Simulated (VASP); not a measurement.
# SnTe3 (P31m) in VASP: a series of runs

SnTe3 is run at these levels: PBE; tasks: single point, relaxation of cell and atoms.

All numbers are computed with VASP 6.6.1; they aren't measurements. Logs are shortened: lines on timing, memory, paths and dates and some standing lists are left out, and cuts for length are marked.

### Step 1. The cell of the first run

It takes space group P31m (No. 157, trigonal). The conventional cell has a = 5.047 Å, b = 5.047 Å, c = 6.208 Å, α = 90.00°, β = 90.00°, γ = 120.00°. Within 4.0 Å of Sn (site symmetry 3m) lie 6 Te at 3.00 to 3.31 Å. Within 3.4 Å of Te (site symmetry m) lie 4 Te at 2.55 Å and 2 Sn at 3.00 to 3.31 Å.

The cell was generated, and may not be a known phase.

### Step 2. Single point, PBE

INCAR reads:

```
SYSTEM = SnTe3
ALGO     = Normal         ! electronic algorithm
EDIFF    = 1E-7           ! SCF threshold, eV
ENCUT    = 520            ! plane-wave cutoff, eV
GGA      = PE             ! functional
ISIF     = 2              ! what is computed and relaxed
ISMEAR   = 0              ! smearing method
LASPH    = .True.         ! aspherical terms in the spheres
LCHARG   = .False.        ! write CHGCAR
LREAL    = .False.        ! projectors in reciprocal space
LWAVE    = .False.        ! write WAVECAR
NBANDS   = 24             ! bands
NELM     = 100            ! most SCF steps
PREC     = Accurate       ! precision mode
SIGMA    = 0.1            ! smearing width, eV
```

KPOINTS reads:

```
k-points
0
Gamma
  6 6 4
  0 0 0
```

POSCAR reads:

```
SnTe3
1.0
    5.0468918800      0.0000000000      0.0000000000
   -2.5234459400      4.3707365800      0.0000000000
    0.0000000000      0.0000000000      6.2077113600
Sn Te
1 3
Direct
    0.0000000000      0.0000000000      0.9638319500
    0.5382037000      0.0000000000      0.2691074400
    0.0000000000      0.5382037000      0.2691074400
    0.4617963000      0.4617963000      0.2691074400
```

Potentials or basis: VASP PAW PBE potentials, release 64 (Sn_d, Te).

Started as:

```sh
$ cat potpaw_PBE.64/Sn_d/POTCAR potpaw_PBE.64/Te/POTCAR > POTCAR
$ mpirun -np 1 vasp_std > vasp.out
```

OUTCAR:

```text
SYSTEM = SnTe3
   EDIFF = 1E-7
   ENCUT = 520
   GGA = PE
   ISIF = 2
   ISMEAR = 0
   LASPH = .True.
   LREAL = .False.
   NELM = 100
   PREC = Accurate

 ion  position               nearest neighbor table
   1  0.000  0.000  0.964-   2 3.00   3 3.00   4 3.00   2 3.31   3 3.31   4 3.31
   2  0.538  0.000  0.269-   4 2.55   3 2.55   4 2.55   3 2.55   1 3.00   1 3.31
   3  0.000  0.538  0.269-   4 2.55   4 2.55   2 2.55   2 2.55   1 3.00   1 3.31
   4  0.462  0.462  0.269-   3 2.55   3 2.55   2 2.55   2 2.55   1 3.00   1 3.31

  LATTYP: Found a hexagonal cell.
 ALAT       =     5.0468918800
 C/A-ratio  =     1.2300068057

  Lattice vectors:

 A1 = (   5.0468918800,   0.0000000000,   0.0000000000)
 A2 = (  -2.5234459400,   4.3707365800,   0.0000000000)
 A3 = (   0.0000000000,   0.0000000000,   6.2077113600)

Analysis of symmetry for initial positions (statically):
=====================================================================
 Subroutine PRICEL returns:
 Original cell was already a primitive cell.

 Routine SETGRP: Setting up the symmetry group for a
 hexagonal supercell.

 Subroutine GETGRP returns: Found  6 space group operations
 (whereof  6 operations were pure point group operations)
 out of a pool of 24 trial point group operations.

The static configuration has the point symmetry C_3v.

Analysis of symmetry for dynamics (positions and initial velocities):
=====================================================================
 Subroutine PRICEL returns:
 Original cell was already a primitive cell.

 Routine SETGRP: Setting up the symmetry group for a
 hexagonal supercell.

 Subroutine GETGRP returns: Found  6 space group operations
 (whereof  6 operations were pure point group operations)
 out of a pool of 24 trial point group operations.

The dynamic configuration has the point symmetry C_3v.

 Subroutine INISYM returns: Found  6 space group operations
 (whereof  6 operations are pure point group operations),
 and found     1 'primitive' translations

----------------------------------------------------------------------------------------

                                     Primitive cell

  volume of cell :     136.9336

  direct lattice vectors                    reciprocal lattice vectors
     5.046891880  0.000000000  0.000000000     0.198141752  0.114397194  0.000000000
    -2.523445940  4.370736580  0.000000000     0.000000000  0.228794388  0.000000000
     0.000000000  0.000000000  6.207711360     0.000000000  0.000000000  0.161089964

  length of vectors
     5.046891880  5.046891882  6.207711360     0.228794388  0.228794388  0.161089964

  position of ions in fractional coordinates (direct lattice)
     0.000000000  0.000000000  0.963831950
     0.538203700  0.000000000  0.269107440
     1.000000000  0.538203700  0.269107440
     0.461796300  0.461796300  0.269107440

  ion indices of the primitive-cell ions
   primitive index   ion index
                 1           1
                 2           2
                 3           3
                 4           4

----------------------------------------------------------------------------------------

 KPOINTS: k-points

Automatic generation of k-mesh.
 Grid dimensions read from file:
 generate k-points for:    6    6    4

 Generating k-lattice:

  Cartesian coordinates                     Fractional coordinates (reciprocal lattice)
     0.033023625  0.019066199  0.000000000     0.166666667  0.000000000  0.000000000
     0.000000000  0.038132398  0.000000000     0.000000000  0.166666667  0.000000000
     0.000000000  0.000000000  0.040272491     0.000000000  0.000000000  0.250000000

  Length of vectors
     0.038132398  0.038132398  0.040272491

  Shift w.r.t. Gamma in fractional coordinates (k-lattice)
     0.000000000  0.000000000  0.000000000

 Subroutine IBZKPT returns following result:
 ===========================================

 Found     24 irreducible k-points:

 Following reciprocal coordinates:
            Coordinates               Weight
  0.000000  0.000000  0.000000      1.000000
  0.166667 -0.000000  0.000000      6.000000
  0.333333 -0.000000  0.000000      6.000000
  0.500000 -0.000000  0.000000      3.000000
  0.166667  0.166667  0.000000      6.000000
  0.333333  0.166667  0.000000     12.000000
[... 16 lines left out ...]
  0.333333  0.166667  0.500000     12.000000
  0.333333  0.333333  0.500000      2.000000
   k-points           NKPTS =     24   k-points in BZ     NKDIM =     24   number of bands    NBANDS=     24
   number of dos      NEDOS =    301   number of ions     NIONS =      4
   total plane-waves  NPLWV =  76800
   dimension x,y,z NGX =    40 NGY =   40 NGZ =   48
   dimension x,y,z NGXF=    80 NGYF=   80 NGZF=   96
   ions per type =               1   3
   NGX,Y,Z   is equivalent  to a cutoff of  13.18, 13.18, 12.85 a.u.
   NGXF,Y,Z  is equivalent  to a cutoff of  26.35, 26.35, 25.71 a.u.
 SYSTEM =  SnTe3
   PREC   = accura    normal or accurate (medium, high low for compatibility)
   ISTART =      0    job   : 0-new  1-cont  2-samecut
   ICHARG =      2    charge: 1-file 2-atom 10-const
   ISPIN  =      1    spin polarized calculation?
   LNONCOLLINEAR =      F non collinear calculations
   LSORBIT =      F    spin-orbit coupling
   LASPH  =      T    aspherical Exc in radial PAW
   ENCUT  =  520.0 eV  38.22 Ry    6.18 a.u.   9.38  9.38 11.54*2*pi/ulx,y,z
   NELM   =    100;   NELMIN=  2; NELMDL= -5     # of ELM steps
   EDIFF  = 0.1E-06   stopping-criterion for ELM
   LREAL  =      F    real-space projection
   EDIFFG = 0.1E-05   stopping-criterion for IOM
   NSW    =      0    number of steps for IOM
   IBRION =     -1    ionic relax: 0-MD 1-quasi-New 2-CG
   NFREE  =      0    steps in history (QN), initial steepest desc. (CG)
   ISIF   =      2    stress and relaxation
   ISYM   =      2    0-nonsym 1-usesym 2-fastsym
   POTIM  = 0.5000    time-step for ionic-motion
   TEBEG  =    0.0;   TEEND  =   0.0 temperature during run
   PSTRESS=    0.0 pullay stress
   NELECT =      32.0000    total number of electrons
   NUPDOWN=      -1.0000    fix difference up-down
   EMIN   =  10.00;   EMAX   =-10.00  energy-range for DOS
   EFERMI =   0.00;   METHOD = LEGACY
   ISMEAR =     0;   SIGMA  =   0.10  broadening in eV -4-tet -1-fermi 0-gaus
   EFERMI_NEDOS =   21; number of points for ismear=-14 and -15
   IALGO  =     38    algorithm
   IMIX   =      4    mixing-type and parameters
     AMIX     =   0.40;   BMIX     =  1.00
     AMIX_MAG =   1.60;   BMIX_MAG =  1.00
  volume/ion in A,a.u.               =      34.23       231.02
  Fermi-wavevector in a.u.,A,eV,Ry     =   1.008374  1.905550 13.834638  1.016817
  Thomas-Fermi vector in A             =   2.141236
   LORBIT       =      0    0 simple, 1 ext, 2 COOP (PROOUT), +10 PAW based schemes
   GGA     = PE    functional components
   LHFCALC =     F    Hartree Fock is set to
   AEXX    =    0.0000 exact exchange contribution
   IVDW    =     0    specifies the selected vdW correction
   LEPSILON=     F    determine dielectric tensor
   LRPA    =     F    only Hartree local field effects (RPA)
 non-spin polarized calculation
 Gauss-broadening in eV      SIGMA  =   0.10
  energy-cutoff  :      520.00
  volume of cell :      136.93
 maximum number of plane-waves:      3719
 NGX is ok and might be reduce to    40
   NGX = 19   NGY = 19   NGZ = 23

 number of electron      32.0000000 magnetization

 Free energy of the ion-electron system (eV)
  ---------------------------------------------------
  ext. energy  EPLUGINS =         0.00000000
  ---------------------------------------------------
  free energy    TOTEN  =        -5.64066933 eV

  energy without entropy =       -5.63437193  energy(sigma->0) =       -5.63752063

 E-fermi :   6.4842     XC(G=0):  -8.4380

 val. band max:        6.4729242836   @ k =   0.3333  -0.0000   0.5000
 cond. band min:       6.6014253701   @ k =   0.3333  -0.0000   0.0000
 fundamental gap:      0.1285010865
 Fermi energy:         6.4842030137

 k-point     1 :       0.0000    0.0000    0.0000
  band No.  band energies     occupation
      1     -15.6762      2.00000
      2     -15.6762      2.00000
      3     -15.5849      2.00000
      4     -15.5849      2.00000
      5     -15.5293      2.00000
      6     -10.8398      2.00000
[... 16 lines left out ...]
     23      12.3341      0.00000
     24      13.3274      0.00000

 k-point     2 :       0.1667   -0.0000    0.0000
  band No.  band energies     occupation
      1     -15.6762      2.00000
      2     -15.6754      2.00000
      3     -15.5864      2.00000
      4     -15.5852      2.00000
      5     -15.5291      2.00000
      6     -10.6396      2.00000
[... 16 lines left out ...]
     23      11.6652      0.00000
     24      12.1181      0.00000

 k-point     3 :       0.3333   -0.0000    0.0000
  band No.  band energies     occupation
      1     -15.6763      2.00000
      2     -15.6737      2.00000
      3     -15.5893      2.00000
      4     -15.5857      2.00000
      5     -15.5286      2.00000
      6     -10.0679      2.00000
[... 16 lines left out ...]
     23      12.0001      0.00000
     24      12.4669      0.00000
[... 514 lines left out ...]
 k-point    23 :       0.3333    0.1667    0.5000
  band No.  band energies     occupation
      1     -15.6758      2.00000
      2     -15.6735      2.00000
      3     -15.5900      2.00000
      4     -15.5868      2.00000
      5     -15.5282      2.00000
      6      -9.5491      2.00000
[... 16 lines left out ...]
     23      11.3108      0.00000
     24      11.9226      0.00000

 k-point    24 :       0.3333    0.3333    0.5000
  band No.  band energies     occupation
      1     -15.6745      2.00000
      2     -15.6745      2.00000
      3     -15.5888      2.00000
      4     -15.5888      2.00000
      5     -15.5281      2.00000
      6      -8.8136      2.00000
[... 16 lines left out ...]
     23      11.4104      0.00000
     24      11.8822      0.00000

------------------------ aborting loop because EDIFF is reached ----------------------------------------

  FORCE on cell =-STRESS in cart. coord.  units (eV):
  Direction    XX          YY          ZZ          XY          YZ          ZX
  --------------------------------------------------------------------------------------
  -------------------------------------------------------------------------------------
  Total       42.4127209     42.4127209      0.9171618     -0.0000000     -0.0000000     -0.0000000
  in kB      496.2454842    496.2454846     10.7311531     -0.0000000     -0.0000000     -0.0000000
  external PRESSURE =     334.4073740 kB  Pullay stress =       0.0000000 kB

 VOLUME and BASIS-vectors are now :
 -----------------------------------------------------------------------------
  energy-cutoff  :      520.00
  volume of cell :      136.93
      direct lattice vectors                 reciprocal lattice vectors
     5.046891880  0.000000000  0.000000000     0.198141752  0.114397194  0.000000000
    -2.523445940  4.370736580  0.000000000     0.000000000  0.228794388  0.000000000
     0.000000000  0.000000000  6.207711360     0.000000000  0.000000000  0.161089964

 POSITION                                       TOTAL-FORCE (eV/Angst)
 -----------------------------------------------------------------------------------
      0.00000      0.00000      5.98319         0.000000      0.000000     -0.729418
      2.71626      0.00000      1.67054         2.666075      0.000000      0.243139
     -1.35813      2.35235      1.67054        -1.333038      2.308889      0.243139
      1.16532      2.01839      1.67054        -1.333038     -2.308889      0.243139
 -----------------------------------------------------------------------------------
    total drift:                               -0.000000     -0.000000      0.000598

  FREE ENERGIE OF THE ION-ELECTRON SYSTEM (eV)
  ---------------------------------------------------
  free  energy   TOTEN  =        -5.6406693256 eV

  energy  without entropy=       -5.6343719262  energy(sigma->0) =       -5.63752063
```

Run time: 1.9 min. Hardware: 1 thread of Intel Xeon 8259CL, shared host; peak memory 0.29 GiB.

Results:

```yaml
Free_energy: -5.6407 eV
Pressure: 33.4 GPa
Largest_force: 2.677 eV/Å
Band_gap_on_the_k_mesh: zero (bands 16 and 17 overlap by 2.39 eV)
```

Forces in eV/Å, atoms in the order of the input:
```
Sn   0.000  0.000 -0.729
Te   2.666  0.000  0.243
Te  -1.333  2.309  0.243
Te  -1.333 -2.309  0.243
```

Stress tensor (GPa, compression positive):
```
49.62  0.00  0.00
 0.00 49.62  0.00
 0.00  0.00  1.07
```

Caveat: the stress differs along the axes, from 1 to 50 GPa; spin-orbit coupling is left out, which moves the levels of the heavy elements; forces of over 1 eV/Å act on the atoms, so gaps and moduli don't describe the material at rest.

### Step 3. Relaxation of cell and atoms, PBE

INCAR reads:

```
ALGO = Normal ; EDIFF = 1E-7
EDIFFG = -0.04 ; ENCUT = 600
GGA = PE ; IBRION = 2
ISIF = 3 ; ISMEAR = 0
LASPH = True ; LCHARG = False
LREAL = False ; LWAVE = False
NELM = 100 ; NSW = 90
PREC = Accurate ; SIGMA = 0.1
```

KPOINTS reads:

```
k-points
0
Gamma
  6 6 4
```

POSCAR is that of step 2.

Potentials or basis: VASP PAW PBE potentials, release 64 (Sn_d, Te).

Started as:

```sh
$ cat potpaw_PBE.64/Sn_d/POTCAR potpaw_PBE.64/Te/POTCAR > POTCAR
$ mpirun -np 1 vasp_std > vasp.out
```

Run time: 64 min. Hardware: 1 thread of Intel Xeon 8259CL, shared host; peak memory 0.34 GiB.

Results (log left out):

```
Free energy                           : -13.0674 eV
Relaxed volume                        : 34.53 Å³/atom
Relaxed cell                          : a = 5.994 Å, b = 5.994 Å, c = 4.439 Å, α = 90.00°, β = 90.00°, γ = 120.00°
Space group after relaxing (to 0.1 Å) : P-62m (No. 189)
Energy gained by relaxing             : 1856.6 meV/atom
Ionic steps                           : 48
Pressure after relaxing               : 0.0 GPa
Largest force after relaxing          : 0.022 eV/Å
Band gap on the k mesh                : zero (bands 16 and 17 overlap by 0.98 eV)
```

Forces in eV/Å, atoms in the order of the input:
```
Sn   0.000  0.000  0.011
Te  -0.022  0.000 -0.004
Te   0.011 -0.019 -0.004
Te   0.011  0.019 -0.004
```

Stress tensor (GPa, compression positive):
```
 0.05  0.00  0.00
 0.00  0.05  0.00
 0.00  0.00 -0.09
```

The path:
```csv
step,energy change (eV),largest force (eV/Å),pressure (GPa),volume (Å³)
1,0.0000,2.6770,33.45,136.93
3,-6.5214,1.0785,-2.10,205.55
5,-6.5715,1.0106,-0.81,196.68
7,-6.7912,0.8514,-0.83,192.44
9,-7.0322,0.4584,0.24,179.40
11,-7.0651,0.3256,-0.87,182.59
13,-7.1095,0.4175,-0.67,179.06
15,-7.1745,0.6266,0.40,163.73
17,-7.2123,0.2879,-0.08,165.90
19,-7.2281,0.1331,-0.12,163.52
21,-7.2930,0.2772,0.71,151.27
23,-7.3013,0.3809,1.24,146.06
25,-7.3144,0.3523,1.03,145.38
27,-7.3414,0.2867,0.25,142.10
29,-7.3509,0.2533,-0.02,143.43
31,-7.3529,0.1297,-1.08,149.46
33,-7.3660,0.1973,-0.43,146.02
35,-7.3754,0.2134,0.01,144.49
37,-7.3892,0.1173,-0.55,144.35
39,-7.4004,0.1283,0.02,141.09
41,-7.4020,0.1359,0.33,139.62
43,-7.4169,0.1241,0.40,137.39
45,-7.4216,0.1039,-0.13,138.51
47,-7.4234,0.0828,-0.10,138.41
48,-7.4263,0.0219,0.00,138.11
```

Final structure:
```xyz
4
Lattice="5.9941 0.0000 0.0000 -2.9970 5.1910 0.0000 0.0000 0.0000 4.4387" Properties=species:S:1:pos:R:3 pbc="T T T"
Sn    0.0000    0.0000    3.6205
Te    3.6068    0.0000    1.4137
Te   -1.8034    3.1236    1.4137
Te    1.1936    2.0674    1.4137
```

Levels at points of the mesh, in eV from the Fermi level:
```
           k point  band 13  band 14  band 15  band 16  band 17  band 18  band 19  band 20
(0.00, 0.00, 0.00)    -2.93    -0.01    -0.01     0.03     2.22     2.22     2.65     3.17
(0.50, 0.00, 0.00)    -1.78    -1.66    -0.43    -0.22    -0.10    -0.04     2.35     2.71
(0.00, 0.00, 0.50)    -2.95    -2.08    -2.08    -2.03     1.11     1.11     3.05     3.05
(0.50, 0.00, 0.50)    -2.14    -2.09    -0.96    -0.89    -0.03     1.85     2.13     3.14
```

Caveat: a cell axis changed by over 15 % at a fixed basis, so the end point is rough; spin-orbit coupling is left out, which moves the levels of the heavy elements.

The gap in the log of VASP goes by the Fermi energy; the results here count the filled bands.